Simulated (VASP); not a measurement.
# Re (P6_3/mmc) in VASP: further runs

The runs below take Re through relaxation of cell and atoms, with PBE.

All numbers are computed with VASP 6.6.1; they aren't measurements. Logs are shortened: lines on timing, memory, paths and dates and some standing lists are left out, and cuts for length are marked.

## (1) The cell of the first run

It takes space group P6_3/mmc (No. 194, hexagonal). The conventional cell has a = 2.777 Å, b = 2.777 Å, c = 8.951 Å, α = 90.00°, β = 90.00°, γ = 120.00°. Within 3.6 Å of Re (site symmetry -3m) lie 12 Re at 2.75 to 2.78 Å. Within 3.6 Å of Re (site symmetry -6m2) lie 12 Re at 2.75 to 2.78 Å.

## (2) Relaxation of cell and atoms, PBE

INCAR reads:

```
SYSTEM = Re
PREC = Accurate
ENCUT = 600
EDIFF = 1E-7
ISMEAR = -1
SIGMA = 0.15
LREAL = .False.
LASPH = .True.
NELM = 80
ALGO = Fast
ISIF = 3
LWAVE = .False.
LCHARG = .False.
GGA = PE
IBRION = 2
NSW = 80
EDIFFG = -0.001
```

KPOINTS reads:

```
Automatic mesh
0
Gamma
  18 18 6
  0 0 0
```

POSCAR reads:

```
Re
1.0
    2.7767253403      0.0000000000      0.0000000000
   -1.3883626701      2.4047146840      0.0000000000
    0.0000000000      0.0000000000      8.9505499593
Re
4
Direct
    0.0000000000      0.0000000000      0.0000000000
    0.3333333333      0.6666666667      0.2500000000
    0.0000000000      0.0000000000      0.5000000000
    0.6666666667      0.3333333333      0.7500000000
```

Potentials or basis: VASP PAW PBE potentials, release 64 (Re).

Launch:

```sh
> cat potpaw_PBE.64/Re/POTCAR > POTCAR
> mpirun -np 1 vasp_std > vasp.out
```

OUTCAR:

```text
SYSTEM = Re
   PREC = Accurate
   ENCUT = 600
   EDIFF = 1E-7
   ISMEAR = -1
   LREAL = .False.
   LASPH = .True.
   NELM = 80
   ISIF = 3
   GGA = PE
   IBRION = 2
   NSW = 80
   EDIFFG = -0.001

 ion  position               nearest neighbor table
   1  0.000  0.000  0.000-   2 2.75   4 2.75   2 2.75   4 2.75   4 2.75   2 2.75
   2  0.333  0.667  0.250-   1 2.75   3 2.75   1 2.75   3 2.75   1 2.75   3 2.75
   3  0.000  0.000  0.500-   2 2.75   4 2.75   2 2.75   4 2.75   4 2.75   2 2.75
   4  0.667  0.333  0.750-   1 2.75   3 2.75   1 2.75   3 2.75   1 2.75   3 2.75

  LATTYP: Found a hexagonal cell.
 ALAT       =     2.7767253403
 C/A-ratio  =     3.2234192664

  Lattice vectors:

 A1 = (   2.7767253403,   0.0000000000,   0.0000000000)
 A2 = (  -1.3883626701,   2.4047146840,   0.0000000000)
 A3 = (   0.0000000000,   0.0000000000,   8.9505499593)

Analysis of symmetry for initial positions (statically):
=====================================================================
 Subroutine PRICEL returns:
 Original cell was already a primitive cell.

 Routine SETGRP: Setting up the symmetry group for a
 hexagonal supercell.

 Subroutine GETGRP returns: Found 24 space group operations
 (whereof 12 operations were pure point group operations)
 out of a pool of 24 trial point group operations.

The static configuration has the point symmetry D_3d.
 The point group associated with its full space group is D_6h.

Analysis of symmetry for dynamics (positions and initial velocities):
=====================================================================
 Subroutine PRICEL returns:
 Original cell was already a primitive cell.

 Routine SETGRP: Setting up the symmetry group for a
 hexagonal supercell.

 Subroutine GETGRP returns: Found 24 space group operations
 (whereof 12 operations were pure point group operations)
 out of a pool of 24 trial point group operations.

The dynamic configuration has the point symmetry D_3d.
 The point group associated with its full space group is D_6h.

 Subroutine INISYM returns: Found 24 space group operations
 (whereof 12 operations are pure point group operations),
 and found     1 'primitive' translations

----------------------------------------------------------------------------------------

                                     Primitive cell

  volume of cell :      59.7649

  direct lattice vectors                    reciprocal lattice vectors
     2.776725340  0.000000000  0.000000000     0.360136448  0.207924875  0.000000000
    -1.388362670  2.404714684  0.000000000     0.000000000  0.415849750  0.000000000
     0.000000000  0.000000000  8.950549959     0.000000000  0.000000000  0.111724978

  length of vectors
     2.776725340  2.776725340  8.950549959     0.415849750  0.415849750  0.111724978

  position of ions in fractional coordinates (direct lattice)
     0.000000000  0.000000000  0.000000000
     0.333333333  0.666666667  0.250000000
     0.000000000  0.000000000  0.500000000
     0.666666667  0.333333333  0.750000000

  ion indices of the primitive-cell ions
   primitive index   ion index
                 1           1
                 2           2
                 3           3
                 4           4

----------------------------------------------------------------------------------------

 KPOINTS: Automatic mesh

Automatic generation of k-mesh.
 Grid dimensions read from file:
 generate k-points for:   18   18    6

 Generating k-lattice:

  Cartesian coordinates                     Fractional coordinates (reciprocal lattice)
     0.020007580  0.011551382  0.000000000     0.055555556  0.000000000  0.000000000
     0.000000000  0.023102764  0.000000000     0.000000000  0.055555556  0.000000000
     0.000000000  0.000000000  0.018620830     0.000000000  0.000000000  0.166666667

  Length of vectors
     0.023102764  0.023102764  0.018620830

  Shift w.r.t. Gamma in fractional coordinates (k-lattice)
     0.000000000  0.000000000  0.000000000

 Subroutine IBZKPT returns following result:
 ===========================================

 Found    148 irreducible k-points:

 Following reciprocal coordinates:
            Coordinates               Weight
  0.000000  0.000000  0.000000      1.000000
  0.055556  0.000000  0.000000      6.000000
  0.111111  0.000000  0.000000      6.000000
  0.166667  0.000000  0.000000      6.000000
  0.222222  0.000000  0.000000      6.000000
  0.277778  0.000000  0.000000      6.000000
[... 16 lines left out ...]
  0.333333  0.111111  0.000000     12.000000
  0.388889  0.111111  0.000000     12.000000
 [... further k-points ...]
   k-points           NKPTS =    148   k-points in BZ     NKDIM =    148   number of bands    NBANDS=     18
   number of dos      NEDOS =    301   number of ions     NIONS =      4
   total plane-waves  NPLWV =  41472
   dimension x,y,z NGX =    24 NGY =   24 NGZ =   72
   dimension x,y,z NGXF=    48 NGYF=   48 NGZF=  144
   ions per type =               4
   NGX,Y,Z   is equivalent  to a cutoff of  14.37, 14.37, 13.37 a.u.
   NGXF,Y,Z  is equivalent  to a cutoff of  28.74, 28.74, 26.75 a.u.
 SYSTEM =  Re
   PREC   = accura    normal or accurate (medium, high low for compatibility)
   ISTART =      0    job   : 0-new  1-cont  2-samecut
   ICHARG =      2    charge: 1-file 2-atom 10-const
   ISPIN  =      1    spin polarized calculation?
   LNONCOLLINEAR =      F non collinear calculations
   LSORBIT =      F    spin-orbit coupling
   LASPH  =      T    aspherical Exc in radial PAW
   ENCUT  =  600.0 eV  44.10 Ry    6.64 a.u.   5.55  5.55 17.88*2*pi/ulx,y,z
   NELM   =     80;   NELMIN=  2; NELMDL= -5     # of ELM steps
   EDIFF  = 0.1E-06   stopping-criterion for ELM
   LREAL  =      F    real-space projection
   EDIFFG = -.1E-02   stopping-criterion for IOM
   NSW    =     80    number of steps for IOM
   IBRION =      2    ionic relax: 0-MD 1-quasi-New 2-CG
   NFREE  =      1    steps in history (QN), initial steepest desc. (CG)
   ISIF   =      3    stress and relaxation
   ISYM   =      2    0-nonsym 1-usesym 2-fastsym
   POTIM  = 0.5000    time-step for ionic-motion
   TEBEG  =    0.0;   TEEND  =   0.0 temperature during run
   PSTRESS=    0.0 pullay stress
   NELECT =      28.0000    total number of electrons
   NUPDOWN=      -1.0000    fix difference up-down
   EMIN   =  10.00;   EMAX   =-10.00  energy-range for DOS
   EFERMI =   0.00;   METHOD = LEGACY
   ISMEAR =    -1;   SIGMA  =   0.15  broadening in eV -4-tet -1-fermi 0-gaus
   EFERMI_NEDOS =   21; number of points for ismear=-14 and -15
   IALGO  =     68    algorithm
   IMIX   =      4    mixing-type and parameters
     AMIX     =   0.40;   BMIX     =  1.00
     AMIX_MAG =   1.60;   BMIX_MAG =  1.00
  volume/ion in A,a.u.               =      14.94       100.83
  Fermi-wavevector in a.u.,A,eV,Ry     =   1.271488  2.402763 21.996274  1.616681
  Thomas-Fermi vector in A             =   2.404418
   LORBIT       =      0    0 simple, 1 ext, 2 COOP (PROOUT), +10 PAW based schemes
   GGA     = PE    functional components
   LHFCALC =     F    Hartree Fock is set to
   AEXX    =    0.0000 exact exchange contribution
   IVDW    =     0    specifies the selected vdW correction
   LEPSILON=     F    determine dielectric tensor
   LRPA    =     F    only Hartree local field effects (RPA)
 conjugate gradient relaxation of ions
 non-spin polarized calculation
 RMM-DIIS sequential band-by-band and
  energy-cutoff  :      600.00
  volume of cell :       59.76
 maximum number of plane-waves:      2040
 NGX is ok and might be reduce to    24

--------------------------------------- Ionic step        1  -------------------------------------------

 number of electron      28.0000000 magnetization

 Free energy of the ion-electron system (eV)
  ---------------------------------------------------
  ext. energy  EPLUGINS =         0.00000000
  ---------------------------------------------------
  free energy    TOTEN  =       -49.81515985 eV

  energy without entropy =      -49.59615395  energy(sigma->0) =      -49.70565690

------------------------ aborting loop EDIFF was not reached (unconverged)  ----------------------------

  FORCE on cell =-STRESS in cart. coord.  units (eV):
  Direction    XX          YY          ZZ          XY          YZ          ZX
  --------------------------------------------------------------------------------------
  -------------------------------------------------------------------------------------
  Total        0.0753402      0.0753402     -0.0626865      0.0000000      0.0000000      0.0000000
  in kB        2.0197204      2.0197204     -1.6805006      0.0000000      0.0000000      0.0000000
  external PRESSURE =       0.7863134 kB  Pullay stress =       0.0000000 kB
[... 95 lines left out ...]
  FREE ENERGIE OF THE ION-ELECTRON SYSTEM (eV)
  ---------------------------------------------------
  free  energy   TOTEN  =       -49.8166891668 eV

  energy  without entropy=      -49.5921121651  energy(sigma->0) =      -49.70440067

[... ionic steps 4 to 8 ...]

--------------------------------------- Ionic step        9  -------------------------------------------

 number of electron      28.0000000 magnetization

------------------------ aborting loop because EDIFF is reached ----------------------------------------
[... 71 lines left out ...]
--------------------------------------- Ionic step       11  -------------------------------------------

 number of electron      28.0000000 magnetization

 Free energy of the ion-electron system (eV)
  ---------------------------------------------------
  ext. energy  EPLUGINS =         0.00000000
  ---------------------------------------------------
  free energy    TOTEN  =       -49.81670459 eV

  energy without entropy =      -49.59221913  energy(sigma->0) =      -49.70446186

 E-fermi :   7.8138     XC(G=0): -13.6446

 val. band max:        7.8008273190   @ k =   0.2778   0.0556   0.0000
 cond. band min:       7.8143636262   @ k =   0.1667   0.0556   0.0000
 fundamental gap:      0.0135363072
 Fermi energy:         7.8137514900

 k-point     1 :       0.0000    0.0000    0.0000
  band No.  band energies     occupation
      1      -2.0637      2.00000
      2       0.2385      2.00000
      3       0.2995      2.00000
      4       1.2058      2.00000
      5       5.3114      2.00000
      6       5.4043      2.00000
[... 481 lines left out ...]
      5       3.5351      2.00000
      6       3.6626      2.00000
[... 10 lines left out ...]
     17      11.0134      0.00000
     18      11.1806      0.00000

 [... further k-points ...]

------------------------ aborting loop because EDIFF is reached ----------------------------------------

  FORCE on cell =-STRESS in cart. coord.  units (eV):
  Direction    XX          YY          ZZ          XY          YZ          ZX
  --------------------------------------------------------------------------------------
  -------------------------------------------------------------------------------------
  Total        0.0005592      0.0005592      0.0027466      0.0000000     -0.0000000      0.0000000
  in kB        0.0149913      0.0149913      0.0736267      0.0000000     -0.0000000      0.0000000
  external PRESSURE =       0.0345364 kB  Pullay stress =       0.0000000 kB
[... 19 lines left out ...]
  FREE ENERGIE OF THE ION-ELECTRON SYSTEM (eV)
  ---------------------------------------------------
  free  energy   TOTEN  =       -49.8167045868 eV

  energy  without entropy=      -49.5922191261  energy(sigma->0) =      -49.70446186

 reached required accuracy - stopping structural energy minimisation
```

Wall time 15 min (1 thread of Intel Xeon 6975P-C (Granite Rapids), shared host); peak memory 0.34 GiB.

What came out:

| Property | Result |
| --- | --- |
| Free energy | -49.8167 eV |
| Energy gained by relaxing | 0.4 meV/atom |
| Ionic steps | 11 |
| Pressure after relaxing | 0.0 GPa |

The path:
```tsv
step	energy change (eV)	largest force (eV/Å)	pressure (GPa)	volume (Å³)
1	0.0000	0.0000	0.08	59.76
2	-0.0014	0.0000	-0.36	59.83
3	-0.0015	0.0000	-0.12	59.79
4	-0.0015	0.0000	0.24	59.73
5	-0.0015	0.0000	0.00	59.77
6	-0.0015	0.0000	-0.04	59.77
7	-0.0015	0.0000	-0.04	59.77
8	-0.0015	0.0000	-0.03	59.77
9	-0.0015	0.0000	0.07	59.76
10	-0.0015	0.0000	0.03	59.77
11	-0.0015	0.0000	0.00	59.77
```

Final structure:
```
CELL_PARAMETERS angstrom
2.77759 0.00000 0.00000
-1.38880 2.40547 0.00000
0.00000 0.00000 8.94542
ATOMIC_POSITIONS crystal
Re 0.00000 0.00000 0.00000
Re 0.33333 0.66667 0.25000
Re 0.00000 0.00000 0.50000
Re 0.66667 0.33333 0.75000
```

Caveat: the bands computed are all filled at some k points, so no gap is given; spin-orbit coupling is left out, which moves the levels of the heavy elements.

(Part 1 of 3 ends here.)
